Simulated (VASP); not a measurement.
# TiCl2 in VASP: single point with PBE

Aim: the single point of TiCl2 with PBE.

Everything below comes from runs of VASP 6.6.1. Logs are shortened: lines on timing, memory, paths and dates and some standing lists are left out, and cuts for length are marked.

## 1. The cell of the first run

The cell holds a sheet with vacuum, 6 atoms: a = 6.512 Å, b = 3.304 Å, c = 29.738 Å, α = 90.00°, β = 90.00°, γ = 119.34°.

## 2. Single point, PBE

Input file INCAR:

```
SYSTEM = TiCl2
  ALGO = Normal
  DIPOL = 0.5 0.5 0.286
  EDIFF = 1E-6
  ENCUT = 520
  GGA = PE
  IDIPOL = 3
  ISIF = 2
  ISMEAR = 0
  LASPH = .True.
  LCHARG = .True.
  LDIPOL = .True.
  LELF = .True.
  LREAL = .False.
  LVACPOTAV = .True.
  LVHAR = .True.
  LWAVE = .False.
  NBANDS = 35
  NELM = 100
  PREC = Accurate
  SIGMA = 0.1
```

Input file KPOINTS:

```
k-points
0
Gamma
  6 6 1
  0 0 0
```

Input file POSCAR:

```
TiCl2
1.0
    6.5116976139      0.0107381623      0.0000000000
   -1.6232741478      2.8771704957      0.0000000000
    0.0000000000      0.0000000000     29.7377532000
Ti Cl
2 4
Direct
    0.4916638665     -0.0119374582      0.2904284270
    0.0883247914      0.1008172923      0.2842336189
    0.2870964979      0.2556157381      0.2338662128
    0.8229183858      0.3292861984      0.2290854610
    0.3284893929      0.3056278805      0.3428839136
    0.8148403989      0.3539236820      0.3344940696
```

Potentials or basis: VASP PAW PBE potentials, release 64 (Ti_sv, Cl).

Started as:

```sh
cat potpaw_PBE.64/Ti_sv/POTCAR potpaw_PBE.64/Cl/POTCAR > POTCAR
mpirun -np 1 vasp_std > vasp.out
```

OUTCAR:

```text
SYSTEM = TiCl2
   EDIFF = 1E-6
   ENCUT = 520
   GGA = PE
   ISIF = 2
   ISMEAR = 0
   LASPH = .True.
   LREAL = .False.
   NELM = 100
   PREC = Accurate

 ion  position               nearest neighbor table
   1  0.492  0.988  0.290-   6 2.26   5 2.40   5 2.51   3 2.56   4 2.62   3 2.70   2 2.82   2 2.83

   2  0.088  0.101  0.284-   3 1.88   5 2.22   6 2.68   4 2.74   6 2.75   1 2.82   1 2.83
   3  0.287  0.256  0.234-   2 1.88   1 2.56   1 2.70
   4  0.823  0.329  0.229-   1 2.62   2 2.74
   5  0.328  0.306  0.343-   2 2.22   1 2.40   1 2.51
   6  0.815  0.354  0.334-   1 2.26   2 2.68   2 2.75

  Warning from LATTYP: Monoclinic adjustment (A1->A3, A2->A1, A3->A2)!
  Warning from LATTYP: Got some problem with cell dimensions!
  Tried to take original basis but could not verify dimensions!
  LATTYP: Found a simple monoclinic cell.
 ALAT       =     3.3035025383
 B/A-ratio  =     9.0018859848
 C/A-ratio  =     1.7187022546
 COS(beta)  =    -0.0199267323

  Lattice vectors:

 A1 = (  -1.6232741478,   2.8771704957,   0.0000000000)
 A2 = (   0.0000000000,   0.0000000000, -29.7377532000)
 A3 = (  -4.8884234661,  -2.8879086580,   0.0000000000)

Analysis of symmetry for initial positions (statically):
=====================================================================
 Subroutine PRICEL returns:
 Original cell was already a primitive cell.

 Routine SETGRP: Setting up the symmetry group for a
 simple monoclinic supercell.

 Subroutine GETGRP returns: Found  1 space group operations
 (whereof  1 operations were pure point group operations)
 out of a pool of  4 trial point group operations.

The static configuration has the point symmetry C_1 .

Analysis of symmetry for dynamics (positions and initial velocities):
=====================================================================
 Subroutine PRICEL returns:
 Original cell was already a primitive cell.

 Routine SETGRP: Setting up the symmetry group for a
 simple monoclinic supercell.

 Subroutine GETGRP returns: Found  1 space group operations
 (whereof  1 operations were pure point group operations)
 out of a pool of  4 trial point group operations.

The dynamic configuration has the point symmetry C_1 .

 Subroutine INISYM returns: Found  1 space group operations
 (whereof  1 operations are pure point group operations),
 and found     1 'primitive' translations

----------------------------------------------------------------------------------------

[... 101 lines left out ...]
   ISIF   =      2    stress and relaxation
   ISYM   =      2    0-nonsym 1-usesym 2-fastsym
   POTIM  = 0.5000    time-step for ionic-motion
   TEBEG  =    0.0;   TEEND  =   0.0 temperature during run
   PSTRESS=    0.0 pullay stress
   NELECT =      52.0000    total number of electrons
   NUPDOWN=      -1.0000    fix difference up-down
   EMIN   =  10.00;   EMAX   =-10.00  energy-range for DOS
   EFERMI =   0.00;   METHOD = LEGACY
   ISMEAR =     0;   SIGMA  =   0.10  broadening in eV -4-tet -1-fermi 0-gaus
   EFERMI_NEDOS =   21; number of points for ismear=-14 and -15
   IALGO  =     38    algorithm
   IMIX   =      4    mixing-type and parameters
     AMIX     =   0.40;   BMIX     =  1.00
     AMIX_MAG =   1.60;   BMIX_MAG =  1.00
  volume/ion in A,a.u.               =      92.94       627.22
  Fermi-wavevector in a.u.,A,eV,Ry     =   0.742367  1.402870  7.498290  0.551109
  Thomas-Fermi vector in A             =   1.837229
   LORBIT       =      0    0 simple, 1 ext, 2 COOP (PROOUT), +10 PAW based schemes
   GGA     = PE    functional components
   LHFCALC =     F    Hartree Fock is set to
   AEXX    =    0.0000 exact exchange contribution
   IVDW    =     0    specifies the selected vdW correction
   LEPSILON=     F    determine dielectric tensor
   LRPA    =     F    only Hartree local field effects (RPA)
 non-spin polarized calculation
 Gauss-broadening in eV      SIGMA  =   0.10
  energy-cutoff  :      520.00
  volume of cell :      557.66
 maximum number of plane-waves:     15079
   NGX = 25   NGY = 13   NGZ =111

 dipolmoment           0.000000      0.000000      0.013000 electrons x Angstroem

 number of electron      52.0000001 magnetization

 dipolmoment           0.000000      0.000000     -0.009881 electrons x Angstroem

 Free energy of the ion-electron system (eV)
  ---------------------------------------------------
  ext. energy  EPLUGINS =         0.00000000
  ---------------------------------------------------
  free energy    TOTEN  =       -28.63062333 eV

  energy without entropy =      -28.61460828  energy(sigma->0) =      -28.62261580

 E-fermi :  -1.9342     XC(G=0):  -2.3849

 val. band max:       -1.9377925718   @ k =  -0.3333   0.3333   0.0000
 cond. band min:      -1.8754072640   @ k =   0.3333   0.1667   0.0000
 fundamental gap:      0.0623853078
 Fermi energy:        -1.9342012475

 k-point     1 :       0.0000    0.0000    0.0000
  band No.  band energies     occupation
      1     -59.7303      2.00000
      2     -59.4541      2.00000
      3     -36.5786      2.00000
      4     -36.0905      2.00000
      5     -35.8641      2.00000
      6     -35.8256      2.00000
[... 749 lines left out ...]
     34       0.4287      0.00000
     35       2.5517      0.00000

------------------------ aborting loop because EDIFF is reached ----------------------------------------

  FORCE on cell =-STRESS in cart. coord.  units (eV):
  Direction    XX          YY          ZZ          XY          YZ          ZX
  --------------------------------------------------------------------------------------
  -------------------------------------------------------------------------------------
  Total        9.8604347      1.5648799     15.4962372      4.5081384     -2.3293757     -6.6520913
  in kB       28.3292317      4.4959322     44.5210080     12.9519744     -6.6923444    -19.1115951
  external PRESSURE =      25.7820573 kB  Pullay stress =       0.0000000 kB

 VOLUME and BASIS-vectors are now :
 -----------------------------------------------------------------------------
  energy-cutoff  :      520.00
  volume of cell :      557.66
      direct lattice vectors                 reciprocal lattice vectors
     6.511697614  0.010738162  0.000000000     0.153427039  0.086562178  0.000000000
    -1.623274148  2.877170496  0.000000000    -0.000572620  0.347240625  0.000000000
     0.000000000  0.000000000 29.737753200     0.000000000  0.000000000  0.033627288

 POSITION                                       TOTAL-FORCE (eV/Angst)
 -----------------------------------------------------------------------------------
      1.59767      2.84810      8.63669        -0.679821     -0.686676     -2.307852
      0.41149      0.29102      8.45247        -8.647455     -4.246278      7.241810
      1.45455      0.73853      6.95466         6.891842      3.475175     -8.380584
      4.82407      0.95625      6.81249         0.002840     -0.191558      0.679370
      1.64291      0.88287     10.19660         0.657547      0.891137      1.654923
      4.73148      1.02705      9.94710         1.775046      0.758201      1.112333
 -----------------------------------------------------------------------------------
    total drift:                                0.000712     -0.000078      0.000684

  FREE ENERGIE OF THE ION-ELECTRON SYSTEM (eV)
  ---------------------------------------------------
  free  energy   TOTEN  =       -28.6306233329 eV

  energy  without entropy=      -28.6146082762  energy(sigma->0) =      -28.62261580

 vacuum level on the upper side and lower side of the slab         2.146         2.242
```

OSZICAR:

```text
N       E                     dE             d eps       ncg     rms          rms(c)
DAV:   1     0.527749301237E+03    0.52775E+03   -0.22215E+04  1720   0.115E+03
DAV:   2     0.606826111114E+02   -0.46707E+03   -0.45596E+03  1926   0.298E+02
DAV:   3    -0.239902178902E+02   -0.84673E+02   -0.83942E+02  2036   0.122E+02
[... 20 lines left out ...]
DAV:  24    -0.286306165461E+02   -0.51317E-05   -0.10908E-07  1005   0.129E-03    0.246E-04
DAV:  25    -0.286306195403E+02   -0.29942E-05   -0.57791E-08  1002   0.851E-04    0.158E-04
DAV:  26    -0.286306219414E+02   -0.24011E-05   -0.67885E-08  1023   0.648E-04    0.175E-04
DAV:  27    -0.286306230266E+02   -0.10852E-05   -0.22408E-08   905   0.480E-04    0.467E-05
DAV:  28    -0.286306233329E+02   -0.30632E-06   -0.53391E-09   862   0.310E-04
   1 F= -.28630623E+02 E0= -.28622616E+02  d E =-.160151E-01
```

Run time: 25 min. Hardware: 1 thread of AMD EPYC 7R43 (Zen 3), shared host; peak memory 0.77 GiB.

What came out:

```yaml
Free_energy: -28.6306 eV
Largest_force: 12.052 eV/Å
Band_gap_on_the_k_mesh: zero (bands 26 and 27 overlap by 0.07 eV)
```

Forces on the atoms (eV/Å):
```
Ti  -0.680 -0.687 -2.308
Ti  -8.647 -4.246  7.242
Cl   6.892  3.475 -8.381
Cl   0.003 -0.192  0.679
Cl   0.658  0.891  1.655
Cl   1.775  0.758  1.112
```

Levels at points of the mesh, in eV from the Fermi level:
| k point | band 23 | band 24 | band 25 | band 26 | band 27 | band 28 | band 29 | band 30 |
| --- | --- | --- | --- | --- | --- | --- | --- | --- |
| (0.00, 0.00, 0.00) | -3.76 | -2.93 | -1.59 | -0.43 | 0.29 | 0.37 | 0.87 | 1.45 |
| (0.50, 0.00, 0.00) | -3.80 | -3.11 | -1.60 | -0.52 | 0.11 | 0.28 | 1.03 | 1.16 |
| (0.00, 0.50, 0.00) | -4.15 | -3.64 | -0.83 | -0.41 | 0.60 | 0.83 | 1.34 | 1.48 |
| (0.50, 0.50, 0.00) | -4.56 | -3.76 | -0.96 | 0.06 | 0.69 | 0.97 | 1.26 | 1.59 |

Caveat: semilocal functionals often make such compounds metallic where correlation or magnetic order opens a gap, which also shifts bond lengths.
